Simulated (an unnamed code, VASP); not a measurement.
# GeCl2: VASP beside the unnamed code

```xyz
3
Lattice="3.9411 0.0000 0.0000 -1.9705 3.4131 0.0000 0.0000 0.0000 6.7913" Properties=species:S:1:pos:R:3 pbc="T T T"
Ge    0.0000    0.0000    0.0000
Cl    0.0000    2.2754    1.4696
Cl    1.9705    1.1377    5.3218
```

Alike in both runs: task electric field gradients; functional PBE; k mesh 13 × 13 × 7; occupations fermi-dirac, width 0.08 eV; no spin polarisation.

```csv
,VASP,unnamed code
version,VASP 6.6.1,unnamed code
potentials or method,"VASP PAW PBE potentials, release 64 (Ge_d, Cl), cutoff 520 eV","all-electron PAW with datasets made for the crystal, scalar-relativistic"
```

VASP gave:

* pressure (GPa): 0.0
* size of Vzz on the site where it differs most (V/Å²): 14.1

Problem. What did the unnamed code give for the same quantities?

Solution. Pressure (GPa): 0.0; size of Vzz on the site where it differs most (V/Å²): 15.0.

The unnamed code ran all-electron here, and VASP with PAW potentials.

Run times:

|  | VASP | unnamed code |
| --- | --- | --- |
| wall time | not given | 16 s |
| run on | 1 core | 1 thread |
| processor | AMD EPYC 9R45 (Zen 5) | not recorded |
| launch command | `mpirun -np 1 vasp_std > vasp.out` | `dft run input.yaml --threads 1 --pin off --max-ram 3072MiB --backend cpu --events-out ev --progress --plain --runs-dir out` |

Each time is that of a single run on a host shared with other jobs, which can slow it. A time includes anything else that the run computed. The unnamed code was a development build.
